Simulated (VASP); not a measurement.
# SiGe in VASP: notebook

Runs on SiGe. Level: PBE+D3(BJ). Tasks: single point.

Program: VASP 6.6.1. These are calculated values, not measurements. Logs are shortened: lines on timing, memory, paths and dates and some standing lists are left out, and cuts for length are marked.

### 1 The cell of the first run

The cell holds a slab with vacuum, 2 atoms: a = 3.725 Å, b = 3.725 Å, c = 28.000 Å, α = 90.00°, β = 90.00°, γ = 120.00°.

### 2 Single point, PBE+D3(BJ)

The input, INCAR:

```
SYSTEM = SiGe
PREC = Accurate
ENCUT = 410
EDIFF = 1E-6
ISMEAR = 0
SIGMA = 0.1
LREAL = .FALSE.
LASPH = .TRUE.
NELM = 120
ALGO = Normal
ISIF = 2
LWAVE = .FALSE.
LCHARG = .TRUE.
LDIPOL = .TRUE.
IDIPOL = 3
DIPOL = 0.5 0.5 0.500
GGA = PE
IVDW = 12
LELF = .TRUE.
LVHAR = .TRUE.
LVACPOTAV = .TRUE.
NBANDS = 16
GGA_COMPAT = .FALSE.
NELMDL = -8
```

The input, KPOINTS:

```
Automatic mesh
0
G
  12 12 1
  0 0 0
```

The input, POSCAR:

```
SiGe
1.0
    3.7250000000      0.0000000000      0.0000000000
   -1.8625000000      3.2259446291      0.0000000000
    0.0000000000      0.0000000000     28.0000000000
Si Ge
1 1
Direct
    0.3333333333      0.6666666667      0.5000000000
    0.6666666667      0.3333333333      0.5000000000
```

Potentials or basis: VASP PAW PBE potentials, release 64 (Si, Ge_d).

Command:

```bash
> cat potpaw_PBE.64/Si/POTCAR potpaw_PBE.64/Ge_d/POTCAR > POTCAR
> mpirun -np 1 vasp_std > vasp.out
```

OUTCAR:

```text
SYSTEM = SiGe
   PREC = Accurate
   ENCUT = 410
   EDIFF = 1E-6
   ISMEAR = 0
   LREAL = .FALSE.
   LASPH = .TRUE.
   NELM = 120
   ISIF = 2
   GGA = PE
   IVDW = 12
   NELMDL = -8
 IVDW          = 12

 ion  position               nearest neighbor table
   1  0.333  0.667  0.500-   2 2.15   2 2.15   2 2.15
   2  0.667  0.333  0.500-   1 2.15   1 2.15   1 2.15

  LATTYP: Found a hexagonal cell.
 ALAT       =     3.7250000000
 C/A-ratio  =     7.5167785235

  Lattice vectors:

 A1 = (   3.7250000000,   0.0000000000,   0.0000000000)
 A2 = (  -1.8625000000,   3.2259446291,   0.0000000000)
 A3 = (   0.0000000000,   0.0000000000,  28.0000000000)

Analysis of symmetry for initial positions (statically):
=====================================================================
 Subroutine PRICEL returns:
 Original cell was already a primitive cell.

 Routine SETGRP: Setting up the symmetry group for a
 hexagonal supercell.

 Subroutine GETGRP returns: Found 12 space group operations
 (whereof 12 operations were pure point group operations)
 out of a pool of 24 trial point group operations.

The static configuration has the point symmetry D_3h.

Analysis of symmetry for dynamics (positions and initial velocities):
=====================================================================
 Subroutine PRICEL returns:
 Original cell was already a primitive cell.

 Routine SETGRP: Setting up the symmetry group for a
 hexagonal supercell.

 Subroutine GETGRP returns: Found 12 space group operations
 (whereof 12 operations were pure point group operations)
 out of a pool of 24 trial point group operations.

The dynamic configuration has the point symmetry D_3h.

 Subroutine INISYM returns: Found 12 space group operations
 (whereof 12 operations are pure point group operations),
 and found     1 'primitive' translations

----------------------------------------------------------------------------------------

                                     Primitive cell

  volume of cell :     336.4660

  direct lattice vectors                    reciprocal lattice vectors
     3.725000000  0.000000000  0.000000000     0.268456376  0.154993361  0.000000000
    -1.862500000  3.225944629  0.000000000     0.000000000  0.309986722  0.000000000
     0.000000000  0.000000000 28.000000000     0.000000000  0.000000000  0.035714286

  length of vectors
     3.725000000  3.725000000 28.000000000     0.309986722  0.309986722  0.035714286

  position of ions in fractional coordinates (direct lattice)
     0.333333333  0.666666667  0.500000000
     0.666666667  0.333333333  0.500000000

  ion indices of the primitive-cell ions
   primitive index   ion index
                 1           1
                 2           2

----------------------------------------------------------------------------------------

 KPOINTS: Automatic mesh

Automatic generation of k-mesh.
 Grid dimensions read from file:
 generate k-points for:   12   12    1

 Generating k-lattice:

  Cartesian coordinates                     Fractional coordinates (reciprocal lattice)
     0.022371365  0.012916113  0.000000000     0.083333333 -0.000000000  0.000000000
     0.000000000  0.025832227  0.000000000     0.000000000  0.083333333  0.000000000
     0.000000000  0.000000000  0.035714286     0.000000000  0.000000000  1.000000000

  Length of vectors
     0.025832227  0.025832227  0.035714286

  Shift w.r.t. Gamma in fractional coordinates (k-lattice)
     0.000000000  0.000000000  0.000000000

 Subroutine IBZKPT returns following result:
 ===========================================

 Found     19 irreducible k-points:

 Following reciprocal coordinates:
            Coordinates               Weight
  0.000000  0.000000  0.000000      1.000000
  0.083333  0.000000  0.000000      6.000000
  0.166667  0.000000  0.000000      6.000000
  0.250000  0.000000  0.000000      6.000000
  0.333333  0.000000  0.000000      6.000000
  0.416667 -0.000000  0.000000      6.000000
[... 11 lines left out ...]
  0.333333  0.250000  0.000000     12.000000
  0.333333  0.333333  0.000000      2.000000
   k-points           NKPTS =     19   k-points in BZ     NKDIM =     19   number of bands    NBANDS=     16
   number of dos      NEDOS =    301   number of ions     NIONS =      2
   total plane-waves  NPLWV = 150528
   dimension x,y,z NGX =    28 NGY =   28 NGZ =  192
   dimension x,y,z NGXF=    56 NGYF=   56 NGZF=  384
   ions per type =               1   1
   NGX,Y,Z   is equivalent  to a cutoff of  12.50, 12.50, 11.40 a.u.
   NGXF,Y,Z  is equivalent  to a cutoff of  24.99, 24.99, 22.80 a.u.
 SYSTEM =  SiGe
   PREC   = accura    normal or accurate (medium, high low for compatibility)
   ISTART =      0    job   : 0-new  1-cont  2-samecut
   ICHARG =      2    charge: 1-file 2-atom 10-const
   ISPIN  =      1    spin polarized calculation?
   LNONCOLLINEAR =      F non collinear calculations
   LSORBIT =      F    spin-orbit coupling
   LASPH  =      T    aspherical Exc in radial PAW
   ENCUT  =  410.0 eV  30.13 Ry    5.49 a.u.   6.15  6.15 46.23*2*pi/ulx,y,z
   NELM   =    120;   NELMIN=  2; NELMDL= -8     # of ELM steps
   EDIFF  = 0.1E-05   stopping-criterion for ELM
   LREAL  =      F    real-space projection
   EDIFFG = 0.1E-04   stopping-criterion for IOM
   NSW    =      0    number of steps for IOM
   IBRION =     -1    ionic relax: 0-MD 1-quasi-New 2-CG
   NFREE  =      0    steps in history (QN), initial steepest desc. (CG)
   ISIF   =      2    stress and relaxation
   ISYM   =      2    0-nonsym 1-usesym 2-fastsym
   POTIM  = 0.5000    time-step for ionic-motion
   TEBEG  =    0.0;   TEEND  =   0.0 temperature during run
   PSTRESS=    0.0 pullay stress
   NELECT =      18.0000    total number of electrons
   NUPDOWN=      -1.0000    fix difference up-down
   EMIN   =  10.00;   EMAX   =-10.00  energy-range for DOS
   EFERMI =   0.00;   METHOD = LEGACY
   ISMEAR =     0;   SIGMA  =   0.10  broadening in eV -4-tet -1-fermi 0-gaus
   EFERMI_NEDOS =   21; number of points for ismear=-14 and -15
   IALGO  =     38    algorithm
   IMIX   =      4    mixing-type and parameters
     AMIX     =   0.40;   BMIX     =  1.00
     AMIX_MAG =   1.60;   BMIX_MAG =  1.00
  volume/ion in A,a.u.               =     168.23      1135.29
  Fermi-wavevector in a.u.,A,eV,Ry     =   0.616858  1.165693  5.177206  0.380514
  Thomas-Fermi vector in A             =   1.674737
   LORBIT       =      0    0 simple, 1 ext, 2 COOP (PROOUT), +10 PAW based schemes
   GGA     = PE    functional components
   LHFCALC =     F    Hartree Fock is set to
   AEXX    =    0.0000 exact exchange contribution
   IVDW    =    12    specifies the selected vdW correction
   LEPSILON=     F    determine dielectric tensor
   LRPA    =     F    only Hartree local field effects (RPA)
 non-spin polarized calculation
 Gauss-broadening in eV      SIGMA  =   0.10
  energy-cutoff  :      410.00
  volume of cell :      336.47
 maximum number of plane-waves:      6380
 NGX is ok and might be reduce to    28
   NGX = 13   NGY = 13   NGZ = 93

 number of electron      17.9999986 magnetization

 dipolmoment           0.000000      0.000000      0.000000 electrons x Angstroem

 Free energy of the ion-electron system (eV)
  ---------------------------------------------------
  ext. energy  EPLUGINS =         0.00000000
  ---------------------------------------------------
  free energy    TOTEN  =        -8.20659690 eV

  energy without entropy =       -8.20519622  energy(sigma->0) =       -8.20589656

 E-fermi :  -3.1287     XC(G=0):  -1.6320

 val. band max:       -3.1622209858   @ k =   0.3333   0.3333   0.0000
 cond. band min:      -3.0951884456   @ k =   0.3333   0.3333   0.0000
 fundamental gap:      0.0670325403
 Fermi energy:        -3.1287047156

 k-point     1 :       0.0000    0.0000    0.0000
  band No.  band energies     occupation
      1     -27.9388      2.00000
      2     -27.9388      2.00000
      3     -27.9286      2.00000
      4     -27.8695      2.00000
      5     -27.8695      2.00000
      6     -15.8230      2.00000
[... 8 lines left out ...]
     15       1.2737      0.00000
     16       1.6985      0.00000

 k-point     2 :       0.0833    0.0000    0.0000
  band No.  band energies     occupation
      1     -27.9394      2.00000
      2     -27.9375      2.00000
      3     -27.9272      2.00000
      4     -27.8699      2.00000
      5     -27.8696      2.00000
      6     -15.7336      2.00000
[... 8 lines left out ...]
     15       1.3742      0.00000
     16       1.7979      0.00000

 k-point     3 :       0.1667    0.0000    0.0000
  band No.  band energies     occupation
      1     -27.9408      2.00000
      2     -27.9340      2.00000
      3     -27.9237      2.00000
      4     -27.8712      2.00000
      5     -27.8700      2.00000
      6     -15.4671      2.00000
[... 8 lines left out ...]
     15       1.6834      0.00000
     16       2.0657      0.00000

 k-point     4 :       0.2500    0.0000    0.0000
  band No.  band energies     occupation
      1     -27.9427      2.00000
      2     -27.9292      2.00000
      3     -27.9190      2.00000
      4     -27.8729      2.00000
      5     -27.8704      2.00000
      6     -15.0297      2.00000
[... 8 lines left out ...]
     15       2.5953      0.00000
     16       2.7203      0.00000
[... 229 lines left out ...]
 k-point    17 :       0.2500    0.2500    0.0000
  band No.  band energies     occupation
      1     -27.9390      2.00000
      2     -27.9258      2.00000
      3     -27.9111      2.00000
      4     -27.8752      2.00000
      5     -27.8726      2.00000
      6     -13.5628      2.00000
[... 8 lines left out ...]
     15       3.7578      0.00000
     16       3.9781      0.00000

 k-point    18 :       0.3333    0.2500    0.0000
  band No.  band energies     occupation
      1     -27.9377      2.00000
      2     -27.9248      2.00000
      3     -27.9108      2.00000
      4     -27.8753      2.00000
      5     -27.8732      2.00000
      6     -12.9453      2.00000
[... 8 lines left out ...]
     15       4.7198      0.00000
     16       4.8789      0.00000

 k-point    19 :       0.3333    0.3333    0.0000
  band No.  band energies     occupation
      1     -27.9357      2.00000
      2     -27.9257      2.00000
      3     -27.9109      2.00000
      4     -27.8748      2.00000
      5     -27.8739      2.00000
      6     -12.5975      2.00000
[... 8 lines left out ...]
     15       4.5573      0.00000
     16       5.1363      0.00000

------------------------ aborting loop because EDIFF is reached ----------------------------------------

 vacuum level on the upper side and lower side of the slab       (xc-potential included)        -0.125        -0.125

 Edisp (eV)   -0.38060

 E8    (eV) :    -0.1757

  FORCE on cell =-STRESS in cart. coord.  units (eV):
  Direction    XX          YY          ZZ          XY          YZ          ZX
  --------------------------------------------------------------------------------------
  -------------------------------------------------------------------------------------
  Total       6.87417     6.87417    -0.05479     0.00000    -0.00000     0.00000
  in kB      32.73327    32.73327    -0.26090     0.00000    -0.00000     0.00000
  external pressure =       21.74 kB  Pullay stress =        0.00 kB

 VOLUME and BASIS-vectors are now :
 -----------------------------------------------------------------------------
  energy-cutoff  :      410.00
  volume of cell :      336.47
      direct lattice vectors                 reciprocal lattice vectors
     3.725000000  0.000000000  0.000000000     0.268456376  0.154993361  0.000000000
    -1.862500000  3.225944629  0.000000000     0.000000000  0.309986722  0.000000000
     0.000000000  0.000000000 28.000000000     0.000000000  0.000000000  0.035714286

 POSITION                                       TOTAL-FORCE (eV/Angst)
 -----------------------------------------------------------------------------------
     -0.00000      2.15063     14.00000         0.000000     -0.000000      0.000000
      1.86250      1.07531     14.00000        -0.000000      0.000000      0.000000
 -----------------------------------------------------------------------------------
    total drift:                                0.000006     -0.000003      0.000000

  FREE ENERGIE OF THE ION-ELECTRON SYSTEM (eV)
  ---------------------------------------------------
  free  energy   TOTEN  =        -8.5871986062 eV

  energy  without entropy=       -8.5857979340  energy(sigma->0) =       -8.58649827

 vacuum level on the upper side and lower side of the slab         1.247         1.247
```

It took 4.2 min on 1 thread of Intel Xeon 8481C, shared host; peak memory 0.41 GiB.

What came out:

```
Free energy                            : -8.5872 eV
Band gap on the k mesh                 : 0.07 eV
Dispersion energy per atom             : -0.190 eV
Ionisation potential of the upper face : 4.41 eV
```

Caveat: semilocal functionals underestimate gaps, and a narrow one can read as zero.

### 3 Single point, PBE+D3(BJ)

This run uses another cell than the first one.

The input, INCAR:

```
SYSTEM = SiGe
ALGO = Normal ; DIPOL = 0.5 0.5 0.500
EDIFF = 1E-6 ; ENCUT = 410
GGA = PE ; GGA_COMPAT = .False.
IDIPOL = 3 ; ISIF = 2
ISMEAR = 0 ; IVDW = 12
LASPH = .True. ; LCHARG = .False.
LDIPOL = .True. ; LREAL = .False.
LWAVE = .False. ; NBANDS = 16
NELM = 120 ; NELMDL = -8
PREC = Accurate ; SIGMA = 0.1
```

The input, KPOINTS:

```
k-points
0
Gamma
  12 12 1
  0 0 0
```

The input, POSCAR:

```
SiGe
1.0
    3.8760000000      0.0000000000      0.0000000000
   -1.9380000000      3.3567144651      0.0000000000
    0.0000000000      0.0000000000     28.0000000000
Si Ge
1 1
Direct
    0.3333333333      0.6666666667      0.5000000000
    0.6666666667      0.3333333333      0.5000000000
```

Potentials or basis: VASP PAW PBE potentials, release 64 (Si, Ge_d).

Command:

```bash
> cat potpaw_PBE.64/Si/POTCAR potpaw_PBE.64/Ge_d/POTCAR > POTCAR
> mpirun -np 1 vasp_std > vasp.out
```

Run time: 3.3 min. Hardware: 1 thread of Intel Xeon 8481C, shared host; peak memory 0.41 GiB.

Results (log left out):

| Property | Result |
| --- | --- |
| Free energy | -8.9383 eV |
| Band gap on the k mesh | 0.02 eV |
| Dispersion energy per atom | -0.177 eV |

Levels at points of the mesh, in eV from the valence-band top:
| k point | band 7 | band 8 | band 9 | band 10 | band 11 | band 12 |
| --- | --- | --- | --- | --- | --- | --- |
| (0.00, 0.00, 0.00) | -3.28 | -1.68 | -1.68 | 0.84 | 3.00 | 3.00 |
| (0.50, 0.00, 0.00) | -8.01 | -3.23 | -1.05 | 0.71 | 0.78 | 5.96 |

Caveat: semilocal functionals underestimate gaps, and a narrow one can read as zero.
